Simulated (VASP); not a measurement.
Set up this calculation in VASP 6.6.1, as the native input.

* Task: single point
* Functional: PBE
* Dispersion: D3(BJ)
* Potentials or basis: VASP PAW PBE potentials, release 64 (Ta_sv_GW, O)
* Cutoff: 520 eV
* k mesh: 18 × 18 × 1
* Occupations: gaussian, width 0.1 eV
* Spin: no spin polarisation
* Dipole correction: yes
* Further INCAR settings: ALGO = Normal; EDIFF = 1e-06; NBANDS = 20; NELMDL = -8

The structure of TaO2 lies in POSCAR:

```
TaO2
1.0
    3.0250000000      0.0000000000      0.0000000000
   -1.5125000000      2.6197268464      0.0000000000
    0.0000000000      0.0000000000     32.0000000000
Ta O
1 2
Direct
    0.0000000000      0.0000000000      0.5000000000
    0.3333333333      0.6666666667      0.5360000000
    0.3333333333      0.6666666667      0.4640000000
```

The input as run:

INCAR

```
ALGO = Normal ; DIPOL = 0.5 0.5 0.500
EDIFF = 1E-6 ; ENCUT = 520
GGA = PE ; GGA_COMPAT = False
IDIPOL = 3 ; ISIF = 2
ISMEAR = 0 ; IVDW = 12
LASPH = True ; LCHARG = False
LDIPOL = True ; LREAL = False
LWAVE = False ; NBANDS = 20
NELM = 120 ; NELMDL = -8
PREC = Accurate ; SIGMA = 0.1
```

KPOINTS

```
k-points
0
Gamma
  18 18 1
```

Potentials or basis: VASP PAW PBE potentials, release 64 (Ta_sv_GW, O).

The run is started by

```console
$ cat potpaw_PBE.64/Ta_sv_GW/POTCAR potpaw_PBE.64/O/POTCAR > POTCAR
$ mpirun -np 1 vasp_std > vasp.out
```

Results of the run:

```yaml
Largest_force: 0.540 eV/Å
Band_gap_on_the_k_mesh: zero (an odd number of electrons rules out a gap without spin polarisation)
Dispersion_energy_per_atom: -0.136 eV
```

Caveat: spin-orbit coupling is left out, which moves the levels of the heavy elements; an odd number of electrons without spin polarisation forces a metal; a magnetic or distorted state may lie lower.

Run time: 5.7 min on 1 thread of Intel(R) Xeon(R) Platinum 8259CL CPU @ 2.50GHz (Skylake/Cascade Lake), on a shared host, peak memory 0.49 GiB.
